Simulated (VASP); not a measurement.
Here is a VASP 6.6.1 calculation.

INCAR

```
SYSTEM = Sc
  PREC = Accurate
  ENCUT = 520
  EDIFF = 1E-7
  ISMEAR = -1
  SIGMA = 0.03
  LREAL = .FALSE.
  LASPH = .TRUE.
  NELM = 100
  ALGO = Normal
  ISIF = 2
  LWAVE = .FALSE.
  LCHARG = .FALSE.
  GGA = PE
  NBANDS = 12
```

KPOINTS

```
regular mesh
0
G
  13 13 13
  0 0 0
```

The input POSCAR:

```
Sc
1.0
    0.0000000000      2.3325880836      2.3325880836
    2.3325880836      0.0000000000      2.3325880836
    2.3325880836      2.3325880836      0.0000000000
Sc
1
Direct
    0.0000000000      0.0000000000      0.0000000000
```

Potentials or basis: VASP PAW PBE potentials, release 64 (Sc_sv).

Run with:

```bash
$ cat potpaw_PBE.64/Sc_sv/POTCAR > POTCAR
$ mpirun -np 1 vasp_std > vasp.out
```

Problem. Predict the band gap on the k mesh.

Solution. Zero (an odd number of electrons rules out a gap without spin polarisation).

Problem. Predict the pressure.

Solution. -1.4 GPa.

The PBE single point behind this took 52 s on one MPI rank of Intel Xeon 8259CL. The host was shared with other jobs, which can slow a run.
